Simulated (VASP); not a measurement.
# BiTe3As (R3m) in VASP: single point with r2SCAN

Aim: the single point of BiTe3As with r2SCAN.

Program: VASP 6.6.1. These are calculated values, not measurements. Logs are shortened: lines on timing, memory, paths and dates and some standing lists are left out, and cuts for length are marked.

### 1 The cell of the first run

Symmetry: R3m, No. 160, trigonal system. Conventional cell: a = 4.217 Å, b = 4.217 Å, c = 30.588 Å, α = 90.00°, β = 90.00°, γ = 120.00°. Within 4.0 Å of Bi (site symmetry 3m) lie 6 Te at 3.04 to 3.23 Å. As (site symmetry 3m) has 6 Te at 2.86 to 3.02 Å within 3.8 Å. Within 3.9 Å of Te (site symmetry 3m) lie 3 As at 2.86 Å and 3 Te at 3.84 Å. Within 4.0 Å of Te (site symmetry 3m) lie 3 Bi at 3.04 Å and 3 Te at 3.84 Å. Within 4.3 Å of Te (site symmetry 3m) lie 3 As at 3.02 Å and 3 Bi at 3.23 Å and 9 Te at 4.09 to 4.22 Å.

### 2 Single point, r2SCAN

POSCAR

```
BiTe3As
1.0
    2.1082753016      1.2172133145     10.1959314710
   -2.1082753016      1.2172133145     10.1959314710
    0.0000000000     -2.4344266241     10.1959314716
Bi As Te
1 1 3
Direct
    0.3960762434      0.3960762434      0.3960762434
    0.6018489641      0.6018489641      0.6018489641
    0.2195745793      0.2195745793      0.2195745793
    0.7889629417      0.7889629417      0.7889629417
   -0.0064627285     -0.0064627285     -0.0064627285
```

INCAR.step1

```
SYSTEM = BiTe3As
PREC = Accurate
ENCUT = 520
ISMEAR = 0
SIGMA = 0.01
LREAL = .FALSE.
LASPH = .TRUE.
NELM = 100
NBANDS = 27
GGA = PE
ALGO = Normal
EDIFF = 1E-4
LWAVE = .TRUE.
LCHARG = .FALSE.
```

INCAR.step2

```
SYSTEM = BiTe3As
PREC = Accurate
ENCUT = 520
EDIFF = 1E-7
ISMEAR = 0
SIGMA = 0.01
LREAL = .FALSE.
LASPH = .TRUE.
NELM = 100
ALGO = Normal
ISIF = 2
LWAVE = .FALSE.
LCHARG = .FALSE.
METAGGA = R2SCAN
LMIXTAU = .TRUE.
NBANDS = 27
ISTART = 1
```

KPOINTS

```
regular mesh
0
G
  8 8 8
  0 0 0
```

Potentials or basis: VASP PAW PBE potentials, release 64 (Bi_d, As, Te).

Command:

```sh
cat potpaw_PBE.64/Bi_d/POTCAR potpaw_PBE.64/As/POTCAR potpaw_PBE.64/Te/POTCAR > POTCAR
cp INCAR.step1 INCAR
mpirun -np 1 vasp_std > vasp.out
cp INCAR.step2 INCAR
mpirun -np 1 vasp_std > vasp.out
```

OUTCAR:

```text
SYSTEM = BiTe3As
   PREC = Accurate
   ENCUT = 520
   EDIFF = 1E-7
   ISMEAR = 0
   LREAL = .FALSE.
   LASPH = .TRUE.
   NELM = 100
   ISIF = 2
   METAGGA = R2SCAN
   ISTART = 1

 ion  position               nearest neighbor table
   1  0.396  0.396  0.396-   4 3.04   4 3.04   4 3.04   5 3.23   5 3.23   5 3.23
   2  0.602  0.602  0.602-   3 2.86   3 2.86   3 2.86   5 3.02   5 3.02   5 3.02
   3  0.220  0.220  0.220-   2 2.86   2 2.86   2 2.86
   4  0.789  0.789  0.789-   1 3.04   1 3.04   1 3.04
   5  0.994  0.994  0.994-   2 3.02   2 3.02   2 3.02   1 3.23   1 3.23   1 3.23

  LATTYP: Found a trigonal (rhomboedric) cell.
 ALAT       =    10.4825307804
 COS(alpha) =     0.9190992878

  Lattice vectors:

 A1 = (   2.1082753016,   1.2172133145,  10.1959314710)
 A2 = (  -2.1082753016,   1.2172133145,  10.1959314710)
 A3 = (   0.0000000000,  -2.4344266241,  10.1959314716)

Analysis of symmetry for initial positions (statically):
=====================================================================
 Subroutine PRICEL returns:
 Original cell was already a primitive cell.

 Routine SETGRP: Setting up the symmetry group for a
 trigonal (rhombohedral) supercell.

 Subroutine GETGRP returns: Found  6 space group operations
 (whereof  6 operations were pure point group operations)
 out of a pool of 12 trial point group operations.

The static configuration has the point symmetry C_3v.

Analysis of symmetry for dynamics (positions and initial velocities):
=====================================================================
 Subroutine PRICEL returns:
 Original cell was already a primitive cell.

 Routine SETGRP: Setting up the symmetry group for a
 trigonal (rhombohedral) supercell.

 Subroutine GETGRP returns: Found  6 space group operations
 (whereof  6 operations were pure point group operations)
 out of a pool of 12 trial point group operations.

The dynamic configuration has the point symmetry C_3v.

 Subroutine INISYM returns: Found  6 space group operations
 (whereof  6 operations are pure point group operations),
 and found     1 'primitive' translations

----------------------------------------------------------------------------------------

                                     Primitive cell

  volume of cell :     156.9901

  direct lattice vectors                    reciprocal lattice vectors
     2.108275302  1.217213314 10.195931471     0.237160678  0.136924781  0.032692779
    -2.108275302  1.217213314 10.195931471    -0.237160678  0.136924781  0.032692779
     0.000000000 -2.434426624 10.195931472     0.000000000 -0.273849563  0.032692779

  length of vectors
    10.482530780 10.482530780 10.482530780     0.275794127  0.275794127  0.275794127

  position of ions in fractional coordinates (direct lattice)
     0.396076243  0.396076243  0.396076243
     0.601848964  0.601848964  0.601848964
     0.219574579  0.219574579  0.219574579
     0.788962942  0.788962942  0.788962942
     0.993537272  0.993537272  0.993537272

  ion indices of the primitive-cell ions
   primitive index   ion index
                 1           1
                 2           2
                 3           3
                 4           4
                 5           5

----------------------------------------------------------------------------------------

 KPOINTS: regular mesh

Automatic generation of k-mesh.
 Grid dimensions read from file:
 generate k-points for:    8    8    8

 Generating k-lattice:

  Cartesian coordinates                     Fractional coordinates (reciprocal lattice)
     0.029645085  0.017115598  0.004086597     0.125000000  0.000000000  0.000000000
    -0.029645085  0.017115598  0.004086597     0.000000000  0.125000000  0.000000000
     0.000000000 -0.034231195  0.004086597     0.000000000  0.000000000  0.125000000

  Length of vectors
     0.034474266  0.034474266  0.034474266

  Shift w.r.t. Gamma in fractional coordinates (k-lattice)
     0.000000000  0.000000000  0.000000000

 Subroutine IBZKPT returns following result:
 ===========================================

 Found     65 irreducible k-points:

 Following reciprocal coordinates:
            Coordinates               Weight
  0.000000  0.000000  0.000000      1.000000
  0.125000  0.000000  0.000000      6.000000
  0.250000  0.000000  0.000000      6.000000
  0.375000  0.000000  0.000000      6.000000
  0.500000  0.000000  0.000000      3.000000
  0.125000  0.125000  0.000000      6.000000
[... 16 lines left out ...]
  0.250000  0.125000  0.125000      6.000000
  0.375000  0.125000  0.125000      6.000000
 [... further k-points ...]
   k-points           NKPTS =     65   k-points in BZ     NKDIM =     65   number of bands    NBANDS=     27
   number of dos      NEDOS =    301   number of ions     NIONS =      5
   total plane-waves  NPLWV = 512000
   dimension x,y,z NGX =    80 NGY =   80 NGZ =   80
   dimension x,y,z NGXF=   160 NGYF=  160 NGZF=  160
   ions per type =               1   1   3
   NGX,Y,Z   is equivalent  to a cutoff of  12.69, 12.69, 12.69 a.u.
   NGXF,Y,Z  is equivalent  to a cutoff of  25.37, 25.37, 25.37 a.u.
 SYSTEM =  BiTe3As
   PREC   = accura    normal or accurate (medium, high low for compatibility)
   ISTART =      1    job   : 0-new  1-cont  2-samecut
   ICHARG =      0    charge: 1-file 2-atom 10-const
   ISPIN  =      1    spin polarized calculation?
   LNONCOLLINEAR =      F non collinear calculations
   LSORBIT =      F    spin-orbit coupling
   LASPH  =      T    aspherical Exc in radial PAW
   ENCUT  =  520.0 eV  38.22 Ry    6.18 a.u.  19.49 19.49 19.49*2*pi/ulx,y,z
   NELM   =    100;   NELMIN=  2; NELMDL=  0     # of ELM steps
   EDIFF  = 0.1E-06   stopping-criterion for ELM
   LREAL  =      F    real-space projection
   EDIFFG = 0.1E-05   stopping-criterion for IOM
   NSW    =      0    number of steps for IOM
   IBRION =     -1    ionic relax: 0-MD 1-quasi-New 2-CG
   NFREE  =      0    steps in history (QN), initial steepest desc. (CG)
   ISIF   =      2    stress and relaxation
   ISYM   =      2    0-nonsym 1-usesym 2-fastsym
   POTIM  = 0.5000    time-step for ionic-motion
   TEBEG  =    0.0;   TEEND  =   0.0 temperature during run
   PSTRESS=    0.0 pullay stress
   NELECT =      38.0000    total number of electrons
   NUPDOWN=      -1.0000    fix difference up-down
   EMIN   =  10.00;   EMAX   =-10.00  energy-range for DOS
   EFERMI =   0.00;   METHOD = LEGACY
   ISMEAR =     0;   SIGMA  =   0.01  broadening in eV -4-tet -1-fermi 0-gaus
   EFERMI_NEDOS =   21; number of points for ismear=-14 and -15
   IALGO  =     38    algorithm
   IMIX   =      4    mixing-type and parameters
     AMIX     =   0.40;   BMIX     =  1.00
     AMIX_MAG =   1.60;   BMIX_MAG =  1.00
  volume/ion in A,a.u.               =      31.40       211.88
  Fermi-wavevector in a.u.,A,eV,Ry     =   1.020263  1.928017 14.162791  1.040936
  Thomas-Fermi vector in A             =   2.153822
   LORBIT       =      0    0 simple, 1 ext, 2 COOP (PROOUT), +10 PAW based schemes
   METAGGA = R2SCAN    functional components
   LHFCALC =     F    Hartree Fock is set to
   AEXX    =    0.0000 exact exchange contribution
   IVDW    =     0    specifies the selected vdW correction
   LEPSILON=     F    determine dielectric tensor
   LRPA    =     F    only Hartree local field effects (RPA)
 non-spin polarized calculation
 Gauss-broadening in eV      SIGMA  =   0.01
  energy-cutoff  :      520.00
  volume of cell :      156.99
 maximum number of plane-waves:      4245
 NGX is ok and might be reduce to    80

 number of electron      38.0000001 magnetization

 Free energy of the ion-electron system (eV)
  ---------------------------------------------------
  ext. energy  EPLUGINS =         0.00000000
  ---------------------------------------------------
  free energy    TOTEN  =      -149.93052148 eV

  energy without entropy =     -149.93052148  energy(sigma->0) =     -149.93052148

 E-fermi :   5.7774     XC(G=0):  -9.8210

 val. band max:        5.6881028995   @ k =   0.0000   0.0000   0.0000
 cond. band min:       6.2421487735   @ k =   0.0000   0.0000   0.0000
 fundamental gap:      0.5540458740
 Fermi energy:         5.7774385060

 k-point     1 :       0.0000    0.0000    0.0000
  band No.  band energies     occupation
      1     -18.1468      2.00000
      2     -18.1468      2.00000
      3     -18.1278      2.00000
      4     -18.1237      2.00000
      5     -18.1237      2.00000
      6      -8.4440      2.00000
[... 19 lines left out ...]
     26      11.1431      0.00000
     27      12.1352      0.00000

 k-point     2 :       0.1250    0.0000    0.0000
  band No.  band energies     occupation
      1     -18.1485      2.00000
      2     -18.1441      2.00000
      3     -18.1263      2.00000
      4     -18.1249      2.00000
      5     -18.1235      2.00000
      6      -8.2877      2.00000
[... 19 lines left out ...]
     26      10.9211      0.00000
     27      11.5554      0.00000

 k-point     3 :       0.2500    0.0000    0.0000
  band No.  band energies     occupation
      1     -18.1534      2.00000
      2     -18.1387      2.00000
      3     -18.1292      2.00000
      4     -18.1218      2.00000
      5     -18.1204      2.00000
      6      -7.8280      2.00000
[... 19 lines left out ...]
     26      10.1550      0.00000
     27      12.0556      0.00000

 k-point     4 :       0.3750    0.0000    0.0000
  band No.  band energies     occupation
      1     -18.1590      2.00000
      2     -18.1358      2.00000
      3     -18.1324      2.00000
      4     -18.1177      2.00000
      5     -18.1150      2.00000
      6      -7.1056      2.00000
[... 19 lines left out ...]
     26       9.9863      0.00000
     27      11.3148      0.00000
[... 516 lines left out ...]
      4     -18.1238      2.00000
      5     -18.1238      2.00000
      6      -8.4344      2.00000
[... 19 lines left out ...]
     26      11.1637      0.00000
     27      12.1242      0.00000

 k-point    23 :       0.2500    0.1250    0.1250
  band No.  band energies     occupation
      1     -18.1485      2.00000
      2     -18.1441      2.00000
      3     -18.1263      2.00000
      4     -18.1249      2.00000
      5     -18.1235      2.00000
      6      -8.2723      2.00000
[... 19 lines left out ...]
     26      10.9111      0.00000
     27      11.6342      0.00000

 k-point    24 :       0.3750    0.1250    0.1250
  band No.  band energies     occupation
      1     -18.1533      2.00000
      2     -18.1387      2.00000
      3     -18.1292      2.00000
      4     -18.1218      2.00000
      5     -18.1204      2.00000
      6      -7.8076      2.00000
[... 19 lines left out ...]
     26      10.1916      0.00000
     27      11.8036      0.00000

 [... further k-points ...]
[... 5 lines left out ...]
  --------------------------------------------------------------------------------------
  -------------------------------------------------------------------------------------
  Total        0.9071639      0.9071639      0.8491576      0.0000000     -0.0000000      0.0000000
  in kB        9.2581489      9.2581489      8.6661602      0.0000000     -0.0000000      0.0000000
  external PRESSURE =       9.0608193 kB  Pullay stress =       0.0000000 kB

 VOLUME and BASIS-vectors are now :
 -----------------------------------------------------------------------------
  energy-cutoff  :      520.00
  volume of cell :      156.99
      direct lattice vectors                 reciprocal lattice vectors
     2.108275302  1.217213314 10.195931471     0.237160678  0.136924781  0.032692779
    -2.108275302  1.217213314 10.195931471    -0.237160678  0.136924781  0.032692779
     0.000000000 -2.434426624 10.195931472     0.000000000 -0.273849563  0.032692779

 POSITION                                       TOTAL-FORCE (eV/Angst)
 -----------------------------------------------------------------------------------
      0.00000      0.00000     12.11510         0.000000      0.000000      0.042544
      0.00000      0.00000     18.40923         0.000000     -0.000000     -0.027538
      0.00000      0.00000      6.71630         0.000000      0.000000      0.035257
      0.00000      0.00000     24.13264         0.000000     -0.000000     -0.011648
      0.00000      0.00000     30.39011         0.000000     -0.000000     -0.038614
 -----------------------------------------------------------------------------------
    total drift:                                0.000000     -0.000000     -0.000230

  FREE ENERGIE OF THE ION-ELECTRON SYSTEM (eV)
  ---------------------------------------------------
  free  energy   TOTEN  =      -149.9305214793 eV

  energy  without entropy=     -149.9305214793  energy(sigma->0) =     -149.93052148
```

Run time: 54 min. Hardware: 1 thread of Intel Xeon 6975P-C (Granite Rapids), shared host; peak memory 1.3 GiB.

Results:

| Item | Value |
| --- | --- |
| Free energy | -149.9305 eV |
| Pressure | 0.9 GPa |
| Largest force | 0.043 eV/Å |
| Band gap on the k mesh | 0.55 eV |

Forces on the atoms (eV/Å):
```
Bi   0.000  0.000  0.043
As   0.000  0.000 -0.028
Te   0.000  0.000  0.035
Te   0.000  0.000 -0.012
Te   0.000  0.000 -0.039
```

Caveat: the PAW data sets were made with another functional, which shifts forces and pressure a little; spin-orbit coupling is left out, which moves the levels of the heavy elements.
